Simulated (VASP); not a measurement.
# SiSeS in VASP: single point with PBE

Aim: the single point of SiSeS with PBE.

Everything below comes from runs of VASP 6.6.1. Logs are shortened: lines on timing, memory, paths and dates and some standing lists are left out, and cuts for length are marked.

## (1) The cell of the first run

The cell holds a slab with vacuum, 3 atoms: a = 3.335 Å, b = 3.335 Å, c = 29.572 Å, α = 90.00°, β = 90.00°, γ = 120.00°.

## (2) Single point, PBE, non-collinear spin, zero start, spin-orbit coupling

INCAR

```
ALGO = Normal ; DIPOL = 0.5 0.5 0.304
EDIFF = 1E-7 ; ENCUT = 520
GGA = PE ; GGA_COMPAT = False
IDIPOL = 3 ; ISIF = 2
ISMEAR = -1 ; LASPH = True
LCHARG = True ; LDIPOL = True
LORBIT = 11 ; LORBMOM = True
LREAL = False ; LSORBIT = True
LVACPOTAV = True ; LVHAR = True
LWAVE = False ; MAGMOM = 0 0 0 0 0 0 0 0 0
NBANDS = 29 ; NELM = 150
PREC = Accurate ; SIGMA = 0.02
```

KPOINTS

```
k-points
0
Gamma
  12 12 1
```

POSCAR

```
SiSeS
1.0
    3.3346699839      0.0000000000      0.0000000000
   -1.6673349919      2.8879089193      0.0000000000
    0.0000000000      0.0000000000     29.5719780424
Si S Se
1 1 1
Direct
    0.3333333333      0.6666666667      0.3061146310
    0.6666666667      0.3333333333      0.3544136492
    0.6666666667      0.3333333333      0.2524982330
```

Potentials or basis: VASP PAW PBE potentials, release 64 (Si, S, Se).

Command:

```bash
> cat potpaw_PBE.64/Si/POTCAR potpaw_PBE.64/S/POTCAR potpaw_PBE.64/Se/POTCAR > POTCAR
> mpirun -np 1 vasp_ncl > vasp.out
```

OUTCAR:

```text
EDIFF = 1E-7
   ENCUT = 520
   GGA = PE
   ISIF = 2
   ISMEAR = -1
   LASPH = True
   LORBIT = 11
   LREAL = False
   LSORBIT = True
   NELM = 150
   PREC = Accurate

 ion  position               nearest neighbor table
   1  0.333  0.667  0.306-   2 2.40   2 2.40   2 2.40   3 2.49   3 2.49   3 2.49
   2  0.667  0.333  0.354-   1 2.40   1 2.40   1 2.40
   3  0.667  0.333  0.252-   1 2.49   1 2.49   1 2.49

  LATTYP: Found a hexagonal cell.
 ALAT       =     3.3346699839
 C/A-ratio  =     8.8680373726

  Lattice vectors:

 A1 = (   3.3346699839,   0.0000000000,   0.0000000000)
 A2 = (  -1.6673349919,   2.8879089193,   0.0000000000)
 A3 = (   0.0000000000,   0.0000000000,  29.5719780424)

Analysis of symmetry for initial positions (statically):
=====================================================================
 Subroutine PRICEL returns:
 Original cell was already a primitive cell.

 Routine SETGRP: Setting up the symmetry group for a
 hexagonal supercell.

 Subroutine GETGRP returns: Found  6 space group operations
 (whereof  6 operations were pure point group operations)
 out of a pool of 24 trial point group operations.

The static configuration has the point symmetry C_3v.

Analysis of symmetry for dynamics (positions and initial velocities):
=====================================================================
 Subroutine PRICEL returns:
 Original cell was already a primitive cell.

 Routine SETGRP: Setting up the symmetry group for a
 hexagonal supercell.

 Subroutine GETGRP returns: Found  6 space group operations
 (whereof  6 operations were pure point group operations)
 out of a pool of 24 trial point group operations.

The dynamic configuration has the point symmetry C_3v.

Analysis of structural, dynamic, and magnetic symmetry:
=====================================================================
 Subroutine PRICEL returns:
 Original cell was already a primitive cell.

 Routine SETGRP: Setting up the symmetry group for a
 hexagonal supercell.

 Subroutine GETGRP returns: Found  6 space group operations
 (whereof  6 operations were pure point group operations)
 out of a pool of 24 trial point group operations.

The overall configuration has the point symmetry C_3v.

 Subroutine INISYM returns: Found  6 space group operations
 (whereof  6 operations are pure point group operations),
 and found     1 'primitive' translations

----------------------------------------------------------------------------------------

                                     Primitive cell

  volume of cell :     284.7847

  direct lattice vectors                    reciprocal lattice vectors
     3.334669984  0.000000000  0.000000000     0.299879750  0.173135654  0.000000000
    -1.667334992  2.887908919  0.000000000     0.000000000  0.346271308  0.000000000
     0.000000000  0.000000000 29.571978042     0.000000000  0.000000000  0.033815797

  length of vectors
     3.334669984  3.334669984 29.571978042     0.346271308  0.346271308  0.033815797

  position of ions in fractional coordinates (direct lattice)
     0.333333333  0.666666667  0.306114631
     0.666666667  0.333333333  0.354413649
     0.666666667  0.333333333  0.252498233

  ion indices of the primitive-cell ions
   primitive index   ion index
                 1           1
                 2           2
                 3           3

----------------------------------------------------------------------------------------

 KPOINTS: k-points

Automatic generation of k-mesh.
 Grid dimensions read from file:
 generate k-points for:   12   12    1

 Generating k-lattice:

  Cartesian coordinates                     Fractional coordinates (reciprocal lattice)
     0.024989979  0.014427971  0.000000000     0.083333333  0.000000000  0.000000000
     0.000000000  0.028855942  0.000000000     0.000000000  0.083333333  0.000000000
     0.000000000  0.000000000  0.033815797     0.000000000  0.000000000  1.000000000

  Length of vectors
     0.028855942  0.028855942  0.033815797
[... 101 lines left out ...]
  ext. energy  EPLUGINS =         0.00000000
  ---------------------------------------------------
  free energy    TOTEN  =       -13.01077886 eV

  energy without entropy =      -13.00985653  energy(sigma->0) =      -13.01031770

 E-fermi :  -2.9509     XC(G=0):  -2.3938

 val. band max:       -2.9724916285   @ k =   0.4167   0.0000   0.0000
 cond. band min:      -2.8574650276   @ k =   0.4167   0.0833   0.0000
 fundamental gap:      0.1150266009
 Fermi energy:        -2.9508516879

 k-point     1 :       0.0000    0.0000    0.0000
  band No.  band energies     occupation
      1     -18.8902      1.00000
      2     -18.8902      1.00000
      3     -16.8551      1.00000
      4     -16.8551      1.00000
      5     -10.2225      1.00000
      6     -10.2225      1.00000
[... 733 lines left out ...]
     27       3.9490      0.00000
     28       3.9573      0.00000

 [... further k-points ...]

 [bands above 28 left out]

------------------------ aborting loop because EDIFF is reached ----------------------------------------

 vacuum level on the upper side and lower side of the slab       (xc-potential included)         0.018        -0.232

  FORCE on cell =-STRESS in cart. coord.  units (eV):
  Direction    XX          YY          ZZ          XY          YZ          ZX
  --------------------------------------------------------------------------------------
  -------------------------------------------------------------------------------------
  Total        0.2339314      0.2339314      1.1081951      0.0000000      0.0000000      0.0000000
  in kB        1.3160802      1.3160802      6.2346216      0.0000000      0.0000000      0.0000000
  external PRESSURE =       2.9555940 kB  Pullay stress =       0.0000000 kB

 VOLUME and BASIS-vectors are now :
 -----------------------------------------------------------------------------
  energy-cutoff  :      520.00
  volume of cell :      284.78
      direct lattice vectors                 reciprocal lattice vectors
     3.334669984  0.000000000  0.000000000     0.299879750  0.173135654  0.000000000
    -1.667334992  2.887908919  0.000000000     0.000000000  0.346271308  0.000000000
     0.000000000  0.000000000 29.571978042     0.000000000  0.000000000  0.033815797

 POSITION                                       TOTAL-FORCE (eV/Angst)
 -----------------------------------------------------------------------------------
     -0.00000      1.92527      9.05242         0.000000      0.000000      0.350508
      1.66733      0.96264     10.48071        -0.000000     -0.000000      0.186606
      1.66733      0.96264      7.46687         0.000000     -0.000000     -0.537113
 -----------------------------------------------------------------------------------
    total drift:                               -0.000000      0.000000      0.000246

  FREE ENERGIE OF THE ION-ELECTRON SYSTEM (eV)
  ---------------------------------------------------
  free  energy   TOTEN  =       -13.0107788649 eV

  energy  without entropy=      -13.0098565285  energy(sigma->0) =      -13.01031770

 vacuum level on the upper side and lower side of the slab         2.464         2.094

 orbital moment (x)

 # of ion     p       d       tot
 ----------------------------------------
  1        -0.000   0.000  -0.000
  2        -0.000   0.000  -0.000
  3        -0.000  -0.000  -0.000
 ----------------------------------------
           -0.000  -0.000  -0.000

 orbital moment (y)

 # of ion     p       d       tot
 ----------------------------------------
  1        -0.000   0.000  -0.000
  2         0.000   0.000   0.000
  3         0.000  -0.000  -0.000
 ----------------------------------------
            0.000  -0.000  -0.000

 orbital moment (z)

 # of ion     p       d       tot
 ----------------------------------------
  1         0.000   0.000   0.000
  2         0.000   0.000   0.000
  3         0.000   0.000   0.000
 ----------------------------------------
            0.000   0.000   0.000

 Spin-Orbit-Coupling matrix elements

 Ion:    1  E_soc:     -0.0003254
 l=   1
     0.0000000    -0.0000430    -0.0000767
    -0.0000430     0.0000000    -0.0000430
    -0.0000767    -0.0000430     0.0000000
 l=   2
     0.0000000     0.0000000     0.0000000     0.0000000     0.0000000
     0.0000000     0.0000000     0.0000000     0.0000000     0.0000000
     0.0000000     0.0000000     0.0000000     0.0000000     0.0000000
     0.0000000     0.0000000     0.0000000     0.0000000     0.0000000
     0.0000000     0.0000000     0.0000000     0.0000000     0.0000000
 l=   3
     0.0000000     0.0000000     0.0000000     0.0000000     0.0000000     0.0000000     0.0000000
     0.0000000     0.0000000     0.0000000     0.0000000     0.0000000     0.0000000     0.0000000
     0.0000000     0.0000000     0.0000000     0.0000000     0.0000000     0.0000000     0.0000000
     0.0000000     0.0000000     0.0000000     0.0000000     0.0000000     0.0000000     0.0000000
[... 29 lines left out ...]
 l=   2
     0.0000000    -0.0000025     0.0000000    -0.0000025    -0.0000055
    -0.0000025     0.0000000    -0.0000054     0.0000048    -0.0000025
     0.0000000    -0.0000054     0.0000000    -0.0000054     0.0000000
    -0.0000025     0.0000048    -0.0000054     0.0000000    -0.0000025
    -0.0000055    -0.0000025     0.0000000    -0.0000025     0.0000000
 l=   3
     0.0000000     0.0000000     0.0000000     0.0000000     0.0000000     0.0000000     0.0000000
     0.0000000     0.0000000     0.0000000     0.0000000     0.0000000     0.0000000     0.0000000
     0.0000000     0.0000000     0.0000000     0.0000000     0.0000000     0.0000000     0.0000000
     0.0000000     0.0000000     0.0000000     0.0000000     0.0000000     0.0000000     0.0000000
     0.0000000     0.0000000     0.0000000     0.0000000     0.0000000     0.0000000     0.0000000
     0.0000000     0.0000000     0.0000000     0.0000000     0.0000000     0.0000000     0.0000000
     0.0000000     0.0000000     0.0000000     0.0000000     0.0000000     0.0000000     0.0000000

 total charge

# of ion       s       p       d       tot
------------------------------------------
    1        0.712   0.720   0.000   1.432
    2        1.367   2.324   0.000   3.690
    3        1.491   2.310   0.051   3.853
--------------------------------------------------
tot          3.570   5.354   0.051   8.975

 magnetization (x)

# of ion       s       p       d       tot
------------------------------------------
    1        0.000   0.000   0.000   0.000
    2       -0.000   0.000   0.000  -0.000
    3        0.000   0.000   0.000   0.000
--------------------------------------------------
tot         -0.000   0.000   0.000  -0.000

 magnetization (y)

# of ion       s       p       d       tot
------------------------------------------
    1        0.000  -0.000   0.000  -0.000
    2        0.000   0.000   0.000   0.000
    3        0.000   0.000   0.000   0.000
--------------------------------------------------
tot          0.000  -0.000   0.000  -0.000

 magnetization (z)

# of ion       s       p       d       tot
------------------------------------------
    1        0.000   0.000   0.000   0.000
    2       -0.000   0.000   0.000   0.000
    3        0.000   0.000   0.000   0.000
--------------------------------------------------
tot          0.000   0.000   0.000   0.000
```

It took 15 min on 1 thread of Intel Xeon Platinum 8488C (Sapphire Rapids), shared host; peak memory 1.3 GiB.

What came out:

```yaml
Free_energy: -13.0108 eV
Largest_force: 0.537 eV/Å
Net_moment: 0.00 μB per cell
Valence_electrons_inside_the_program's_atomic_spheres: Si 1.43; S 3.69; Se 3.85
Work_function_of_the_upper_face: 5.41 eV
Work_function_of_the_lower_face: 5.04 eV
```

Forces in eV/Å, atoms in the order of the input:
```
Si   0.000  0.000  0.351
S    0.000  0.000  0.187
Se   0.000  0.000 -0.537
```

Moments on the atoms (μB; x, y, z):
```
Si  0.00 0.00 0.00
S   0.00 0.00 0.00
Se  0.00 0.00 0.00
```
